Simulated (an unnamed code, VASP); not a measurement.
## AgCl: VASP beside the unnamed code

File POSCAR:

```
AgCl
1.0
    3.3955880419     -0.0419355123      0.0000000000
   -0.0419355123      3.3955880419      0.0000000000
    0.0000000000      0.0000000000      3.3955880419
Ag Cl
1 1
Direct
    0.0000000000      0.0000000000      0.0000000000
    0.5000000000      0.5000000000      0.5000000000
```

INCAR.step1

```
ALGO = Normal
EDIFF = 1E-5
ENCUT = 520
GGA = PE
ISIF = 2
ISMEAR = 0
LASPH = T
LREAL = F
LWAVE = T
NBANDS = 16
NELM = 100
PREC = Accurate
SIGMA = 0.01
```

File INCAR.step2:

```
ALGO = Normal
EDIFF = 1E-7
ENCUT = 520
GGA = PE
HFSCREEN = 0.2079
ISIF = 2
ISMEAR = 0
ISTART = 1
LASPH = T
LCHARG = T
LELF = T
LHFCALC = T
LREAL = F
LVHAR = T
LWAVE = F
NBANDS = 16
NELM = 100
PREC = Accurate
PRECFOCK = Normal
SIGMA = 0.01
```

KPOINTS

```
k-points
0
Gamma
  6 6 6
```

Input for the unnamed code:

```yaml
crystal:
  lattice:
    - [3.3955880419, -0.0419355123, 0.0]
    - [-0.0419355123, 3.3955880419, 0.0]
    - [0.0, 0.0, 3.3955880419]
  atoms:
    - { symbol: Ag, position: [0.0, 0.0, 0.0] }
    - { symbol: Cl, position: [0.5, 0.5, 0.5] }
kpoints:
  mp_grid: { grid: [6, 6, 6] }
  band_path:
    path:
      - [0.0, 0.0, 0.0]
      - [0.0, 0.5, 0.0]
      - [0.5, 0.5, 0.0]
      - [0.5, 0.5, 0.5]
      - [0.0, 0.0, 0.5]
    npoints: 1
hamiltonian:
  xc: hse06
scf:
  occupations: { method: fixed }
  n_extra_bands: 4
output:
  forces: true
  stress: true
  eigenvalues: true
```

Change from the starting cell: shear_xy strain -2.5%.

Alike in both runs: task single point; functional HSE06; k mesh 6 × 6 × 6; no spin polarisation.

```csv
,VASP,unnamed code
version,VASP 6.6.1,unnamed code
potentials or method,"VASP PAW PBE potentials, release 64 (Ag, Cl)","plane waves, PAW"
plane-wave cutoff (eV),520,420
occupations,"gaussian, width 0.01 eV",fixed
valence electrons in the cell,18,26
```

|  | VASP | unnamed code | unnamed code less VASP |
| --- | --- | --- | --- |
| gap on the k mesh at the Fermi level (eV) | 1.92 | 1.93 | +0.015 |
| pressure (GPa) | 1.2 | 1.3 | +0.15 |
| traceless stress, the component that is largest in VASP (GPa) | -0.26 | -0.25 | +0.007 |

VASP's potentials hold 18 valence electrons a cell and the unnamed code's 26, so a difference there can come from the potentials and not from the codes. The unnamed code's warnings: stress exchange threshold loose, stress scf threshold loose.

Time and hardware:

|  | VASP | unnamed code |
| --- | --- | --- |
| wall time | not given | 27 s |
| run on | 1 core | 4 threads |
| processor | Intel Xeon 6975P-C (Granite Rapids) | not recorded |
| launch command | `mpirun -np 1 vasp_std > vasp.out` | `dft run input.yaml --threads 4 --pin off --max-ram 3686MiB --backend cpu --events-out ev --progress --plain --runs-dir out` |

Each run was timed once on a host shared with other jobs, which can slow it. A time includes anything else that the run computed. The unnamed code was a development build. These times show the scale of the cost.
